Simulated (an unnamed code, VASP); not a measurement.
Two plane-wave programs on SnO2

File INCAR:

```
PREC     = Accurate       # precision mode
ENCUT    = 520            # plane-wave cutoff, eV
EDIFF    = 1E-6           # SCF threshold, eV
ISMEAR   = 0              # smearing method
SIGMA    = 0.05           # smearing width, eV
LREAL    = False          # projectors in reciprocal space
LASPH    = True           # aspherical terms in the spheres
NELM     = 60             # most SCF steps
ALGO     = Normal         # electronic algorithm
ISIF     = 2              # what is computed and relaxed
LWAVE    = False          # write WAVECAR
LCHARG   = False          # write CHGCAR
GGA      = PE             # functional
NBANDS   = 20             # bands
```

The input KPOINTS:

```
Automatic mesh
0
Gamma
  12 12 12
```

POSCAR

```
SnO2
1.0
    1.5724397632      0.9078485206      4.7834132923
   -1.5724397632      0.9078485206      4.7834132923
    0.0000000000     -1.8156970411      4.7834132923
Sn O
1 2
Direct
    0.5000000000      0.5000000000      0.5000000000
    0.2348826742      0.2348826742      0.2348826742
    0.7651173258      0.7651173258      0.7651173258
```

Input for the unnamed code:

```yaml
crystal:
  lattice:
    - [1.5724397632, 0.9078485206, 4.7834132923]
    - [-1.5724397632, 0.9078485206, 4.7834132923]
    - [0.0, -1.8156970411, 4.7834132923]
  atoms:
    - { symbol: Sn, position: [0.5, 0.5, 0.5] }
    - { symbol: O, position: [0.2348826742, 0.2348826742, 0.2348826742] }
    - { symbol: O, position: [0.7651173258, 0.7651173258, 0.7651173258] }
basis:
  ecutwfc: 520.0
kpoints:
  mp_grid: { grid: [12, 12, 12] }
hamiltonian:
  xc: pbe
  pseudopotentials: { kind: paw, paw: { folder: soft_1 } }
scf:
  occupations: { method: gaussian, width: 0.05 }
output:
  forces: true
  stress: true
  eigenvalues: true
```

Alike in both runs: task single point; functional PBE; k mesh 12 × 12 × 12; occupations gaussian, width 0.05 eV; no spin polarisation.

```csv
,VASP,unnamed code
version,VASP 6.6.1,unnamed code
potentials or method,"VASP PAW PBE potentials, release 64 (Sn_d, O)","scalar-relativistic, plane waves, PAW"
plane-wave cutoff (eV),520,520
valence electrons in the cell,26,26
```

|  | VASP | unnamed code | unnamed code less VASP |
| --- | --- | --- | --- |
| gap on the k mesh at the Fermi level (eV) | 2.58 | 2.60 | +0.020 |
| least direct gap on the mesh (eV) | 2.86 | 2.87 | +0.013 |
| pressure (GPa) | 14.9 | 14.1 | -0.78 |
| traceless stress, the component that is largest in VASP (GPa) | -6.26 | -5.79 | +0.473 |
| rms of the force components (eV/Å) | 0.513 | 0.480 | -0.0329 |

Atom by atom the forces differ by 0.033 eV/Å (rms over components).

Cost of the runs:

|  | unnamed code | VASP |
| --- | --- | --- |
| wall time | 16 s | not given |
| run on | 1 thread | 1 core |
| processor | Arm Neoverse N1 | Intel Xeon 6975P-C (Granite Rapids) |
| launch command | `dft run input.yaml --threads 1 --pin off --max-ram 2048MiB --backend cpu --events-out ev --progress --plain --runs-dir out` | `mpirun -np 1 vasp_std > vasp.out` |

Each time is that of a single run on a shared host, so it is rough. A time includes anything else that the run computed. The unnamed code was a development build.
